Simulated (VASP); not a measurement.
**BiIr: single point with PBEsol**

The system is BiIr.

```xyz
2
Lattice="0.0000 2.8067 2.8067 2.8067 0.0000 2.8067 2.8067 2.8067 0.0000" Properties=species:S:1:pos:R:3 pbc="T T T"
Ir    2.8067    2.8067    2.8067
Bi    0.0000    0.0000    0.0000
```

```json
{
  "Program": "VASP 6.6.1",
  "Task": "single point",
  "Functional": "PBEsol",
  "Potentials or basis": "VASP PAW PBE potentials, release 64 (Ir, Bi_d)",
  "Cutoff": "520 eV",
  "k mesh": "10 × 10 × 10",
  "Occupations": "gaussian, width 0.05 eV",
  "Spin": "no spin polarisation",
  "Dipole correction": "no",
  "Further INCAR settings": "ALGO = Normal; EDIFF = 1e-06; NBANDS = 19"
}
```

```json
{"Pressure": "-4.6 GPa", "Band gap on the k mesh": "zero (bands 12 and 13 overlap by 2.69 eV)"}
```

Levels at points of the mesh, in eV from the Fermi level:
```
           k point  band 9  band 10  band 11  band 12  band 13  band 14  band 15  band 16
(0.00, 0.00, 0.00)   -1.91    -1.66    -1.66     1.90     1.90     1.90     3.61     7.62
(0.50, 0.00, 0.00)   -3.68    -1.20    -1.20    -0.87     4.24     5.76     5.76     6.59
(0.50, 0.50, 0.00)   -1.27    -0.95    -0.95    -0.79    -0.79    -0.34     1.42     8.41
```

It took 16 s on 1 thread of Intel(R) Xeon(R) 6975P-C (Granite Rapids), on a shared host, peak memory 0.19 GiB.

Caveat: the cell stands under tension; the PAW data sets were made with another functional, which shifts forces and pressure a little; spin-orbit coupling is left out, which moves the levels of the heavy elements.
